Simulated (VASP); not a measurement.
Wanted: the native input for a VASP 6.6.1 run.

```
Task                   : single point
Functional             : PBE
Potentials or basis    : VASP PAW PBE potentials, release 64 (Pt)
Cutoff                 : 520 eV
k mesh                 : 1 × 1 × 1
Occupations            : gaussian, width 0.01 eV
Spin                   : non-collinear spin, typed start, spin-orbit coupling
Starting moments       : [[0.0, 0.0, 1.0], [0.0, 0.0, 1.0]] μB
Dipole correction      : no
Further INCAR settings : ALGO = Normal; EDIFF = 1e-06; NBANDS = 32
```

The structure of Pt2 lies in POSCAR:

```
Pt
1.0
    9.0000000000      0.0000000000      0.0000000000
    0.0000000000      9.0000000000      0.0000000000
    0.0000000000      0.0000000000     11.3600000000
Pt
2
Direct
    0.5000000000      0.5000000000      0.6034489400
    0.5000000000      0.5000000000      0.3961267600
```

The input as run:

INCAR

```
SYSTEM = Pt
PREC     = Accurate       ! precision mode
ENCUT    = 520            ! plane-wave cutoff, eV
EDIFF    = 1E-6           ! SCF threshold, eV
ISMEAR   = 0              ! smearing method
SIGMA    = 0.01           ! smearing width, eV
LREAL    = .False.        ! projectors in reciprocal space
LASPH    = .True.         ! aspherical terms in the spheres
NELM     = 150            ! most SCF steps
ALGO     = Normal         ! electronic algorithm
ISIF     = 2              ! what is computed and relaxed
LWAVE    = .False.        ! write WAVECAR
LCHARG   = .False.        ! write CHGCAR
MAGMOM   = 0 0 1 0 0 1    ! initial moments
LORBIT   = 11             ! projections on sites
LSORBIT  = .True.         ! spin-orbit coupling
GGA_COMPAT= .False.      
LORBMOM  = .True.       
LMAXMIX  = 4              ! l up to which the mixer works
GGA      = PE             ! functional
NBANDS   = 32             ! bands
```

KPOINTS

```
Automatic mesh
0
Gamma
  1 1 1
  0 0 0
```

Potentials or basis: VASP PAW PBE potentials, release 64 (Pt).

The run is started by

```sh
$ cat potpaw_PBE.64/Pt/POTCAR > POTCAR
$ mpirun -np 1 vasp_ncl > vasp.out
```

Results of the run:

```yaml
Largest_force: 0.353 eV/Å
Net_moment: 0.12 μB per cell
Valence_electrons_inside_the_program's_atomic_spheres: Pt 8.88
```

Run time: 13 min on 1 thread of Intel Xeon 8259CL, with other jobs on the host, peak memory 2.1 GiB.
